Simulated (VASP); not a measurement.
Input of a VASP 6.6.1 run:

POSCAR

```
ZrS2
1.0
    3.6910035152      0.0000000000      0.0000000000
   -1.8455017576      3.1965028097      0.0000000000
    0.0000000000      0.0000000000      6.2792050557
Zr S
1 2
Direct
    0.0000000000      0.0000000000      0.0000000000
    0.6666666667      0.3333333333      0.7688109840
    0.3333333333      0.6666666667      0.2311890160
```

Contents of INCAR.step1:

```
SYSTEM = ZrS2
PREC = Accurate ; ENCUT = 500
ISMEAR = 0 ; SIGMA = 0.02
LREAL = .FALSE. ; LASPH = .TRUE.
NELM = 120 ; GGA = PE
ALGO = Normal ; EDIFF = 1E-5
LWAVE = .TRUE. ; LCHARG = .FALSE.
GGA_COMPAT = .FALSE. ; IBRION = 2
EDIFFG = -0.01 ; NELMIN = 4
NSW = 100 ; KPAR = 4
```

INCAR.step2

```
SYSTEM = ZrS2
PREC = Accurate ; ENCUT = 500
EDIFF = 1E-7 ; ISMEAR = 0
SIGMA = 0.02 ; LREAL = .FALSE.
LASPH = .TRUE. ; NELM = 120
ALGO = Normal ; ISIF = 2
LWAVE = .FALSE. ; LCHARG = .FALSE.
METAGGA = R2SCAN ; LMIXTAU = .TRUE.
IBRION = 2 ; NSW = 60
EDIFFG = -0.008 ; ISTART = 1
GGA_COMPAT = .FALSE. ; NELMIN = 4
KPAR = 4
```

Contents of KPOINTS:

```
regular mesh
0
G
  12 12 6
  0 0 0
```

Potentials or basis: VASP PAW PBE potentials, release 64 (Zr_sv, S).

The run is started by

```sh
$ cat potpaw_PBE.64/Zr_sv/POTCAR potpaw_PBE.64/S/POTCAR > POTCAR
$ cp INCAR.step1 INCAR
$ mpirun -np 4 vasp_std > vasp.out
$ cp INCAR.step2 INCAR
$ mpirun -np 4 vasp_std > vasp.out
```

**Question.** Estimate the band gap on the k mesh.

**Answer.** 1.46 eV (least direct gap 2.02 eV).

**Question.** Predict the energy gained by relaxing.

**Answer.** 0.7 meV/atom.

Step by step:
```
step  energy change (eV)  largest force (eV/Å)  pressure (GPa)
   1              0.0000                0.1531           -0.90
   2             -0.0016                0.0676           -0.52
   3             -0.0020                0.0030           -0.23
```

Caveat: the cell differs from its parent crystal (strain along c alone, the other axes held: +3.0 %); the PAW data sets were made with another functional, which shifts forces and pressure a little. A k mesh can miss the band edges.

The r2SCAN relaxation behind this (3 atoms in its input) took 5.1 min of wall time on 4 MPI ranks of Intel Xeon Platinum 8259CL (Skylake/Cascade Lake). The host was shared with other jobs.
